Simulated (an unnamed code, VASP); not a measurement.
One calculation of GeB4P, two programs

```
Ge B P
1.0
     3.15854    0.00000    0.00000
    -1.57927    2.73538    0.00000
     0.00000    0.00000    6.86433
Ge B P
1 4 1
Direct
  0.00000 0.00000 0.00000
  0.33333 0.66667 0.74444
  0.33333 0.66667 0.25556
  0.66667 0.33333 0.74444
  0.66667 0.33333 0.25556
  0.00000 0.00000 0.50000
```

Change from the starting cell: species swapped into the HfTaB4 type (P6/mmm, No. 191).

Alike in both runs: task single point; functional PBE; k mesh 6 × 6 × 4; occupations gaussian, width 0.1 eV; no spin polarisation.

```csv
,VASP,unnamed code
version,VASP 6.6.1,unnamed code
potentials or method,"VASP PAW PBE potentials, release 64 (Ge_d, B, P)","scalar-relativistic, plane waves, PAW"
plane-wave cutoff (eV),520,420
valence electrons in the cell,31,31
```

|  | VASP | unnamed code | unnamed code less VASP |
| --- | --- | --- | --- |
| gap on the k mesh at the Fermi level (eV) | none | none | - |
| pressure (GPa) | -2.9 | -2.9 | -0.01 |
| traceless stress, the component that is largest in VASP (GPa) | 17.64 | 17.64 | -0.001 |
| rms of the force components (eV/Å) | 0.147 | 0.144 | -0.0028 |

Atom by atom the forces differ by 0.003 eV/Å (rms over components). A gap of «none» marks a metal or a gap that the smearing closes. With one functional, cell and mesh, what is left measures potentials, basis and numerics.

The k mesh is coarse, so the values compare programs but aren't converged.

Run times:

- unnamed code: 1.9 s of wall time on 1 thread of an Arm Neoverse V1, started by `dft run input.yaml --threads 1 --pin off --max-ram 2560MiB --backend cpu --events-out ev --progress --plain --runs-dir out`.

Each run was timed once on a shared host, so it is rough. A run may also have computed things that aren't shown. The unnamed code was a development build.
